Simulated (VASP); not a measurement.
# ZnS (F-43m) in VASP: a series of runs

ZnS is run at these levels: PBE; tasks: single point, relaxation of cell and atoms.

All numbers are computed with VASP 6.6.1; they aren't measurements. Logs are shortened: lines on timing, memory, paths and dates and some standing lists are left out, and cuts for length are marked.

### 1 The cell of the first run

The structure is cubic, space group F-43m (No. 216). Conventional cell: a = 5.550 Å, b = 5.550 Å, c = 5.550 Å, α = 90.00°, β = 90.00°, γ = 90.00°. Zn (site symmetry -43m) has 4 S at 2.40 Å within 3.2 Å. Within 3.2 Å of S (site symmetry -43m) lie 4 Zn at 2.40 Å.

### 2 Single point, PBE (21.37 Å³/atom)

INCAR reads:

```
PREC = Accurate ; ENCUT = 500
EDIFF = 1E-6 ; ISMEAR = 0
SIGMA = 0.02 ; LREAL = False
LASPH = True ; NELM = 120
ALGO = Normal ; ISIF = 2
LWAVE = False ; LCHARG = False
GGA = PE ; NBANDS = 16
GGA_COMPAT = False
```

KPOINTS reads:

```
Automatic mesh
0
Gamma
  12 12 12
```

POSCAR reads:

```
ZnS
1.0
    0.0000000000      2.7751805140      2.7751805140
    2.7751805140      0.0000000000      2.7751805140
    2.7751805140      2.7751805140      0.0000000000
Zn S
1 1
Direct
    0.2500000000      0.2500000000      0.2500000000
    0.0000000000      0.0000000000      0.0000000000
```

Potentials or basis: VASP PAW PBE potentials, release 64 (Zn, S).

Run with:

```sh
$ cat potpaw_PBE.64/Zn/POTCAR potpaw_PBE.64/S/POTCAR > POTCAR
$ mpirun -np 1 vasp_std > vasp.out
```

OUTCAR:

```text
PREC = Accurate
   ENCUT = 500
   EDIFF = 1E-6
   ISMEAR = 0
   LREAL = False
   LASPH = True
   NELM = 120
   ISIF = 2
   GGA = PE

 ion  position               nearest neighbor table
   1  0.250  0.250  0.250-   2 2.40   2 2.40   2 2.40   2 2.40
   2  0.000  0.000  0.000-   1 2.40   1 2.40   1 2.40   1 2.40

  LATTYP: Found a face centered cubic cell.
 ALAT       =     5.5503610280

  Lattice vectors:

 A1 = (   0.0000000000,   2.7751805140,   2.7751805140)
 A2 = (   2.7751805140,   0.0000000000,   2.7751805140)
 A3 = (   2.7751805140,   2.7751805140,   0.0000000000)

Analysis of symmetry for initial positions (statically):
=====================================================================
 Subroutine PRICEL returns:
 Original cell was already a primitive cell.

 Routine SETGRP: Setting up the symmetry group for a
 face centered cubic supercell.

 Subroutine GETGRP returns: Found 24 space group operations
 (whereof 24 operations were pure point group operations)
 out of a pool of 48 trial point group operations.

The static configuration has the point symmetry T_d .

Analysis of symmetry for dynamics (positions and initial velocities):
=====================================================================
 Subroutine PRICEL returns:
 Original cell was already a primitive cell.

 Routine SETGRP: Setting up the symmetry group for a
 face centered cubic supercell.

 Subroutine GETGRP returns: Found 24 space group operations
 (whereof 24 operations were pure point group operations)
 out of a pool of 48 trial point group operations.

The dynamic configuration has the point symmetry T_d .

 Subroutine INISYM returns: Found 24 space group operations
 (whereof 24 operations are pure point group operations),
 and found     1 'primitive' translations

----------------------------------------------------------------------------------------

                                     Primitive cell

  volume of cell :      42.7468

  direct lattice vectors                    reciprocal lattice vectors
     0.000000000  2.775180514  2.775180514    -0.180168460  0.180168460  0.180168460
     2.775180514  0.000000000  2.775180514     0.180168460 -0.180168460  0.180168460
     2.775180514  2.775180514  0.000000000     0.180168460  0.180168460 -0.180168460

  length of vectors
     3.924697921  3.924697921  3.924697921     0.312060927  0.312060927  0.312060927

  position of ions in fractional coordinates (direct lattice)
     0.250000000  0.250000000  0.250000000
     0.000000000  0.000000000  0.000000000

  ion indices of the primitive-cell ions
   primitive index   ion index
                 1           1
                 2           2

----------------------------------------------------------------------------------------

 KPOINTS: Automatic mesh

Automatic generation of k-mesh.
 Grid dimensions read from file:
 generate k-points for:   12   12   12

 Generating k-lattice:

  Cartesian coordinates                     Fractional coordinates (reciprocal lattice)
    -0.015014038  0.015014038  0.015014038     0.083333333  0.000000000  0.000000000
     0.015014038 -0.015014038  0.015014038     0.000000000  0.083333333  0.000000000
     0.015014038  0.015014038 -0.015014038     0.000000000  0.000000000  0.083333333

  Length of vectors
     0.026005077  0.026005077  0.026005077

  Shift w.r.t. Gamma in fractional coordinates (k-lattice)
     0.000000000  0.000000000  0.000000000

 Subroutine IBZKPT returns following result:
 ===========================================

 Found     72 irreducible k-points:

 Following reciprocal coordinates:
            Coordinates               Weight
  0.000000  0.000000  0.000000      1.000000
  0.083333  0.000000  0.000000      8.000000
  0.166667  0.000000  0.000000      8.000000
  0.250000  0.000000  0.000000      8.000000
  0.333333  0.000000  0.000000      8.000000
  0.416667  0.000000  0.000000      8.000000
[... 16 lines left out ...]
  0.500000  0.166667  0.000000     24.000000
 -0.416667  0.166667  0.000000     24.000000
 [... further k-points ...]
   k-points           NKPTS =     72   k-points in BZ     NKDIM =     72   number of bands    NBANDS=     16
   number of dos      NEDOS =    301   number of ions     NIONS =      2
   total plane-waves  NPLWV =  27000
   dimension x,y,z NGX =    30 NGY =   30 NGZ =   30
   dimension x,y,z NGXF=    60 NGYF=   60 NGZF=   60
   ions per type =               1   1
   NGX,Y,Z   is equivalent  to a cutoff of  12.71, 12.71, 12.71 a.u.
   NGXF,Y,Z  is equivalent  to a cutoff of  25.42, 25.42, 25.42 a.u.
 SYSTEM =  unknown system
   PREC   = accura    normal or accurate (medium, high low for compatibility)
   ISTART =      0    job   : 0-new  1-cont  2-samecut
   ICHARG =      2    charge: 1-file 2-atom 10-const
   ISPIN  =      1    spin polarized calculation?
   LNONCOLLINEAR =      F non collinear calculations
   LSORBIT =      F    spin-orbit coupling
   LASPH  =      T    aspherical Exc in radial PAW
   ENCUT  =  500.0 eV  36.75 Ry    6.06 a.u.   7.16  7.16  7.16*2*pi/ulx,y,z
   NELM   =    120;   NELMIN=  2; NELMDL= -5     # of ELM steps
   EDIFF  = 0.1E-05   stopping-criterion for ELM
   LREAL  =      F    real-space projection
   EDIFFG = 0.1E-04   stopping-criterion for IOM
   NSW    =      0    number of steps for IOM
   IBRION =     -1    ionic relax: 0-MD 1-quasi-New 2-CG
   NFREE  =      0    steps in history (QN), initial steepest desc. (CG)
   ISIF   =      2    stress and relaxation
   ISYM   =      2    0-nonsym 1-usesym 2-fastsym
   POTIM  = 0.5000    time-step for ionic-motion
   TEBEG  =    0.0;   TEEND  =   0.0 temperature during run
   PSTRESS=    0.0 pullay stress
   NELECT =      18.0000    total number of electrons
   NUPDOWN=      -1.0000    fix difference up-down
   EMIN   =  10.00;   EMAX   =-10.00  energy-range for DOS
   EFERMI =   0.00;   METHOD = LEGACY
   ISMEAR =     0;   SIGMA  =   0.02  broadening in eV -4-tet -1-fermi 0-gaus
   EFERMI_NEDOS =   21; number of points for ismear=-14 and -15
   IALGO  =     38    algorithm
   IMIX   =      4    mixing-type and parameters
     AMIX     =   0.40;   BMIX     =  1.00
     AMIX_MAG =   1.60;   BMIX_MAG =  1.00
  volume/ion in A,a.u.               =      21.37       144.23
  Fermi-wavevector in a.u.,A,eV,Ry     =   1.227056  2.318800 20.485840  1.505667
  Thomas-Fermi vector in A             =   2.362034
   LORBIT       =      0    0 simple, 1 ext, 2 COOP (PROOUT), +10 PAW based schemes
   GGA     = PE    functional components
   LHFCALC =     F    Hartree Fock is set to
   AEXX    =    0.0000 exact exchange contribution
   IVDW    =     0    specifies the selected vdW correction
   LEPSILON=     F    determine dielectric tensor
   LRPA    =     F    only Hartree local field effects (RPA)
 non-spin polarized calculation
 Gauss-broadening in eV      SIGMA  =   0.02
  energy-cutoff  :      500.00
  volume of cell :       42.75
 maximum number of plane-waves:      1106
 NGX is ok and might be reduce to    30

 number of electron      17.9999986 magnetization

 Free energy of the ion-electron system (eV)
  ---------------------------------------------------
  ext. energy  EPLUGINS =         0.00000000
  ---------------------------------------------------
  free energy    TOTEN  =        -6.82649971 eV

  energy without entropy =       -6.82649971  energy(sigma->0) =       -6.82649971

 E-fermi :   1.4957     XC(G=0):  -9.2580

 val. band max:        1.3945616319   @ k =   0.0000   0.0000   0.0000
 cond. band min:       3.1651203608   @ k =   0.0000   0.0000   0.0000
 fundamental gap:      1.7705587289
 Fermi energy:         1.4956944929

 k-point     1 :       0.0000    0.0000    0.0000
  band No.  band energies     occupation
      1     -11.2204      2.00000
      2      -4.6614      2.00000
      3      -4.6614      2.00000
      4      -4.6614      2.00000
      5      -4.2533      2.00000
      6      -4.2533      2.00000
[... 8 lines left out ...]
     15      13.0568      0.00000
     16      13.0568      0.00000

 k-point     2 :       0.0833    0.0000    0.0000
  band No.  band energies     occupation
      1     -11.1747      2.00000
      2      -4.6589      2.00000
      3      -4.6532      2.00000
      4      -4.6532      2.00000
      5      -4.2540      2.00000
      6      -4.2540      2.00000
[... 8 lines left out ...]
     15      12.7388      0.00000
     16      13.2436      0.00000

 k-point     3 :       0.1667    0.0000    0.0000
  band No.  band energies     occupation
      1     -11.0457      2.00000
      2      -4.6439      2.00000
      3      -4.6319      2.00000
      4      -4.6319      2.00000
      5      -4.2546      2.00000
      6      -4.2546      2.00000
[... 8 lines left out ...]
     15      12.3133      0.00000
     16      13.7634      0.00000

 k-point     4 :       0.2500    0.0000    0.0000
  band No.  band energies     occupation
      1     -10.8581      2.00000
      2      -4.6052      2.00000
      3      -4.6052      2.00000
      4      -4.5945      2.00000
      5      -4.2517      2.00000
      6      -4.2517      2.00000
[... 8 lines left out ...]
     15      12.2969      0.00000
     16      13.3664      0.00000
[... 324 lines left out ...]
 k-point    22 :       0.4167    0.1667    0.0000
  band No.  band energies     occupation
      1     -10.4902      2.00000
      2      -4.5821      2.00000
      3      -4.5260      2.00000
      4      -4.4232      2.00000
      5      -4.2233      2.00000
      6      -4.2210      2.00000
[... 8 lines left out ...]
     15      14.4774      0.00000
     16      14.8268      0.00000

 k-point    23 :       0.5000    0.1667    0.0000
  band No.  band energies     occupation
      1     -10.3740      2.00000
      2      -4.5631      2.00000
      3      -4.5196      2.00000
      4      -4.3115      2.00000
      5      -4.2245      2.00000
      6      -4.1040      2.00000
[... 8 lines left out ...]
     15      14.6244      0.00000
     16      15.0635      0.00000

 k-point    24 :      -0.4167    0.1667    0.0000
  band No.  band energies     occupation
      1     -10.3580      2.00000
      2      -4.5565      2.00000
      3      -4.5245      2.00000
      4      -4.2735      2.00000
      5      -4.2375      2.00000
      6      -4.0650      2.00000
[... 8 lines left out ...]
     15      13.5004      0.00000
     16      14.9962      0.00000

 [... further k-points ...]
[... 5 lines left out ...]
  --------------------------------------------------------------------------------------
  -------------------------------------------------------------------------------------
  Total       -0.9237149     -0.9237149     -0.9237149      0.0000000      0.0000000      0.0000000
  in kB      -34.6214142    -34.6214142    -34.6214142      0.0000000      0.0000000      0.0000000
  external PRESSURE =     -34.6214142 kB  Pullay stress =       0.0000000 kB

 VOLUME and BASIS-vectors are now :
 -----------------------------------------------------------------------------
  energy-cutoff  :      500.00
  volume of cell :       42.75
      direct lattice vectors                 reciprocal lattice vectors
     0.000000000  2.775180514  2.775180514    -0.180168460  0.180168460  0.180168460
     2.775180514  0.000000000  2.775180514     0.180168460 -0.180168460  0.180168460
     2.775180514  2.775180514  0.000000000     0.180168460  0.180168460 -0.180168460

 POSITION                                       TOTAL-FORCE (eV/Angst)
 -----------------------------------------------------------------------------------
      1.38759      1.38759      1.38759        -0.000000     -0.000000     -0.000000
      0.00000      0.00000      0.00000         0.000000      0.000000      0.000000
 -----------------------------------------------------------------------------------
    total drift:                               -0.000000     -0.000000     -0.000000

  FREE ENERGIE OF THE ION-ELECTRON SYSTEM (eV)
  ---------------------------------------------------
  free  energy   TOTEN  =        -6.8264997130 eV

  energy  without entropy=       -6.8264997130  energy(sigma->0) =       -6.82649971
```

It took 57 s on 1 thread of Intel Xeon 8481C, shared host; peak memory 0.19 GiB.

What came out:

```
Free energy            : -6.8265 eV
Pressure               : -3.5 GPa
Band gap on the k mesh : 1.77 eV
```

Caveat: the cell stands under tension. A k mesh can miss the band edges.

### 3 Single point, PBE (18.95 Å³/atom)

This run uses another cell than the first one, of 18.95 Å³/atom.

INCAR reads:

```
SYSTEM = ZnS
ALGO = Normal ; EDIFF = 1E-6
ENCUT = 500 ; GGA = PE
GGA_COMPAT = .FALSE. ; ISIF = 2
ISMEAR = 0 ; LASPH = .TRUE.
LCHARG = .FALSE. ; LREAL = .FALSE.
LWAVE = .FALSE. ; NBANDS = 16
NELM = 120 ; PREC = Accurate
SIGMA = 0.02
```

KPOINTS reads:

```
k-points
0
G
  12 12 12
  0 0 0
```

POSCAR reads:

```
ZnS
1.0
    0.0000000000      2.6662358700      2.6662358700
    2.6662358700      0.0000000000      2.6662358700
    2.6662358700      2.6662358700      0.0000000000
Zn S
1 1
Direct
    0.2500000000      0.2500000000      0.2500000000
    0.0000000000      0.0000000000      0.0000000000
```

Potentials or basis: VASP PAW PBE potentials, release 64 (Zn, S).

Run with:

```sh
$ cat potpaw_PBE.64/Zn/POTCAR potpaw_PBE.64/S/POTCAR > POTCAR
$ mpirun -np 1 vasp_std > vasp.out
```

Wall time 31 s (1 thread of Intel Xeon 8481C, shared host); peak memory 0.18 GiB.

It converged, with:

```
Free energy            : -6.8143 eV
Pressure               : 5.1 GPa
Band gap on the k mesh : 2.29 eV
```

Levels at points of the mesh, in eV from the valence-band top:
```
           k point  band 6  band 7  band 8  band 9  band 10  band 11  band 12  band 13
(0.00, 0.00, 0.00)   -5.96    0.00    0.00    0.00     2.29     6.37     6.37     6.37
(0.50, 0.00, 0.00)   -5.75   -5.55   -0.93   -0.93     3.39     6.90     6.90     9.02
(0.50, 0.50, 0.00)   -5.73   -4.72   -2.37   -2.37     3.31     4.07    11.27    12.24
```

Caveat: the cell stands under pressure.

### 4 Single point, PBE (19.56 Å³/atom)

This run uses another cell than the first one, of 19.56 Å³/atom.

INCAR reads:

```
PREC     = Accurate       # precision mode
ENCUT    = 500            # plane-wave cutoff, eV
EDIFF    = 1E-6           # SCF threshold, eV
ISMEAR   = 0              # smearing method
SIGMA    = 0.02           # smearing width, eV
LREAL    = False          # projectors in reciprocal space
LASPH    = True           # aspherical terms in the spheres
NELM     = 120            # most SCF steps
ALGO     = Normal         # electronic algorithm
ISIF     = 2              # what is computed and relaxed
LWAVE    = False          # write WAVECAR
LCHARG   = True           # write CHGCAR
GGA      = PE             # functional
LELF     = True           # ELF
LVHAR    = True         
NBANDS   = 16             # bands
GGA_COMPAT= False
```

KPOINTS reads:

```
Automatic mesh
0
Gamma
  12 12 12
```

POSCAR reads:

```
ZnS
1.0
    0.0000000000      2.6943035734      2.6943035734
    2.6943035734      0.0000000000      2.6943035734
    2.6943035734      2.6943035734      0.0000000000
Zn S
1 1
Direct
    0.2500000000      0.2500000000      0.2500000000
    0.0000000000      0.0000000000      0.0000000000
```

Run with:

```sh
$ cat potpaw_PBE.64/Zn/POTCAR potpaw_PBE.64/S/POTCAR > POTCAR
$ mpirun -np 1 vasp_std > vasp.out
```

Wall time 30 s (1 thread of Intel Xeon 8481C, shared host); peak memory 0.18 GiB.

Results (log left out):

```yaml
Free_energy: -6.8427 eV
Pressure: 2.4 GPa
Band_gap_on_the_k_mesh: 2.15 eV
```

Levels at points of the mesh, in eV from the valence-band top:
```csv
k point,band 5,band 6,band 7,band 8,band 9,band 10,band 11,band 12,band 13,band 14
"(0.00, 0.00, 0.00)",-5.87,-5.87,0.00,0.00,0.00,2.15,6.39,6.39,6.39,11.77
"(0.50, 0.00, 0.00)",-5.83,-5.66,-5.35,-0.88,-0.88,3.33,6.92,6.92,8.91,12.21
"(0.50, 0.50, 0.00)",-5.79,-5.65,-4.59,-2.25,-2.25,3.39,4.07,11.04,12.03,12.03
```

A k mesh can miss the band edges.

### 5 Relaxation of cell and atoms, PBE

This run uses another cell than the first one, of 19.73 Å³/atom.

INCAR reads:

```
PREC = Accurate
ENCUT = 500
EDIFF = 1E-7
ISMEAR = 0
SIGMA = 0.02
LREAL = False
LASPH = True
NELM = 120
ALGO = Normal
ISIF = 3
LWAVE = False
LCHARG = False
GGA = PE
IBRION = 2
NSW = 100
EDIFFG = -0.002
GGA_COMPAT = False
NELMIN = 4
```

KPOINTS reads:

```
regular mesh
0
Gamma
  12 12 12
```

POSCAR reads:

```
ZnS
1.0
    0.0000000000      2.7020000000      2.7020000000
    2.7020000000      0.0000000000      2.7020000000
    2.7020000000      2.7020000000      0.0000000000
Zn S
1 1
Direct
    0.2500000000      0.2500000000      0.2500000000
    0.0000000000      0.0000000000      0.0000000000
```

Run with:

```sh
$ cat potpaw_PBE.64/Zn/POTCAR potpaw_PBE.64/S/POTCAR > POTCAR
$ mpirun -np 1 vasp_std > vasp.out
```

It took 1.8 min on 1 thread of Intel Xeon 8481C, shared host; peak memory 0.18 GiB.

It converged, with:

| Property | Result |
| --- | --- |
| Free energy | -6.8522 eV |
| Relaxed volume | 20.20 Å³/atom |
| Relaxed cell | a = 3.852 Å, b = 3.852 Å, c = 3.852 Å, α = 60.00°, β = 60.00°, γ = 60.00° |
| Space group after relaxing (to 0.1 Å) | F-43m (No. 216) |
| Energy gained by relaxing | 2.5 meV/atom |
| Ionic steps | 3 |
| Pressure after relaxing | 0.0 GPa |
| Band gap on the k mesh | 2.01 eV |

Step by step:
```csv
step,energy change (eV),largest force (eV/Å),pressure (GPa),volume (Å³)
1,0.0000,0.0000,1.74,39.45
2,-0.0046,0.0000,-0.48,40.69
3,-0.0050,0.0000,0.00,40.40
```

Final structure:
```
Zn S
1.0
     0.00000    2.72347    2.72347
     2.72347    0.00000    2.72347
     2.72347    2.72347    0.00000
Zn S
1 1
Direct
  0.25000 0.25000 0.25000
  0.00000 0.00000 0.00000
```

Levels at points of the mesh, in eV from the valence-band top:
```tsv
k point	band 5	band 6	band 7	band 8	band 9	band 10	band 11	band 12	band 13
(0.00, 0.00, 0.00)	-5.78	-5.78	0.00	0.00	0.00	2.01	6.41	6.41	6.41
(0.50, 0.00, 0.00)	-5.75	-5.58	-5.14	-0.83	-0.83	3.26	6.94	6.94	8.79
(0.50, 0.50, 0.00)	-5.71	-5.57	-4.47	-2.13	-2.13	3.46	4.07	10.81	11.81
```

A k mesh can miss the band edges. PBE usually gives volumes a little too large and moduli too small.

### 6 Summary

```csv
task,cell,gap on the mesh (eV),pressure (GPa)
single point,"a = 3.925 Å, angles 60.0°, 2 atoms",1.77,-3.5
single point,"a = 3.771 Å, angles 60.0°, 2 atoms",2.29,5.1
single point,"a = 3.810 Å, angles 60.0°, 2 atoms",2.15,2.4
relaxation of cell and atoms,"relaxed from a = 3.821 Å, angles 60.0°, 2 atoms",2.01,0.0
```

Alike in all rows: level PBE; potentials or basis VASP PAW PBE potentials, release 64 (Zn, S); no spin polarisation; k mesh 12 × 12 × 12; cutoff (eV) 500; smearing gaussian 0.02 eV.

Caveats: the cell stands under tension (at least some runs); the cell stands under pressure (at least some runs).

Total energies depend on the potentials used, so only differences within one code and one set of settings carry meaning.
